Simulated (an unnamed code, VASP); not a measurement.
# C: VASP beside the unnamed code

```
C
1.0
     2.46400    0.00000    0.00000
    -1.23200    2.13389    0.00000
     0.00000    0.00000    6.71100
C
4
Cartesian
  0.0000 0.0000 1.6778
  0.0000 0.0000 5.0333
  0.0000 1.4226 1.6778
  1.2320 0.7113 5.0333
```

Alike in both runs: task relaxation of cell and atoms; functional PBEsol; k mesh 8 × 8 × 3; occupations fermi-dirac, width 0.05 eV; no spin polarisation.

|  | VASP | unnamed code |
| --- | --- | --- |
| version | VASP 6.6.1 | unnamed code |
| potentials or method | VASP PAW PBE potentials, release 64 (C_h) | plane waves (420 eV) with PAW, scalar-relativistic |
| plane-wave cutoff (eV) | 1300 | 420 |
| valence electrons in the cell | 16 | 16 |

```csv
,VASP,unnamed code,unnamed code less VASP
relaxed volume (Å³/atom),9.27,9.39,+0.121
relaxed length of the cell vector where the two differ most in proportion (Å),7.083,7.176,+0.0933
```

VASP's potentials were made for PBE, not for PBEsol, and the unnamed code warns of the same on its side.
